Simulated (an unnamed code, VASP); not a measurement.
HC: VASP beside the unnamed code

INCAR

```
SYSTEM = HC
  PREC = Accurate
  ENCUT = 520
  EDIFF = 1E-6
  ISMEAR = 0
  SIGMA = 0.005
  LREAL = .False.
  LASPH = .True.
  NELM = 120
  ALGO = Normal
  ISIF = 2
  LWAVE = .False.
  LCHARG = .False.
  GGA = PE
  IVDW = 13
  NBANDS = 13
  GGA_COMPAT = .False.
  NELMDL = -8
```

KPOINTS

```
regular mesh
0
Gamma
  1 1 1
  0 0 0
```

File POSCAR:

```
HC
1.0
   12.7048579379      0.0000000000      0.0000000000
    0.0000000000     13.2048579379      0.0000000000
    0.0000000000      0.0000000000     13.7048579379
C H
2 2
Direct
    0.4715188700      0.5224566100      0.4725301800
    0.5348723500      0.4877187200      0.5289157200
    0.4153004000      0.5532027000      0.4224472300
    0.5909782500      0.4569033000      0.5790675300
```

Input for the unnamed code:

```yaml
crystal:
  lattice:
    - [12.7048579379, 0.0, 0.0]
    - [0.0, 13.2048579379, 0.0]
    - [0.0, 0.0, 13.7048579379]
  atoms:
    - { symbol: C, position: [0.47151887, 0.52245661, 0.47253018] }
    - { symbol: C, position: [0.53487235, 0.48771872, 0.52891572] }
    - { symbol: H, position: [0.4153004, 0.5532027, 0.42244723] }
    - { symbol: H, position: [0.59097825, 0.4569033, 0.57906753] }
hamiltonian:
  xc: pbe
  dispersion: d4
kpoints:
  mp_grid: { grid: [1, 1, 1] }
scf:
  occupations: { method: gaussian, width: 0.005 }
  max_iter: 140
  lower_state_search: "off"
output:
  forces: true
```

Alike in both runs: task single point; functional PBE; dispersion D4; k mesh 1 × 1 × 1; occupations gaussian, width 0.005 eV; no spin polarisation.

```csv
,VASP,unnamed code
version,VASP 6.6.1,unnamed code
potentials or method,"VASP PAW PBE potentials, release 64 (C, H)","scalar-relativistic, plane waves, PAW"
plane-wave cutoff (eV),520,420
valence electrons in the cell,10,10
```

The unnamed code gave:

* rms of the force components (eV/Å): 0.003

Question: Estimate VASP's values.

Answer: rms of the force components (eV/Å): 0.046.

Atom by atom the forces differ by 0.045 eV/Å (rms over components).

Cost of the runs:

|  | VASP | unnamed code |
| --- | --- | --- |
| wall time | not given | 13 s |
| run on | 1 core | 2 threads |
| processor | Intel Xeon 8481C | AMD EPYC 7R13 (Zen 3) |
| GPUs | none | 1 NVIDIA H100 GPU |
| launch command | `mpirun -np 1 vasp_gam > vasp.out` | not recorded |

Each time is that of a single run on a shared host, so it is rough. A run may also have computed things that aren't shown. The unnamed code was a development build.
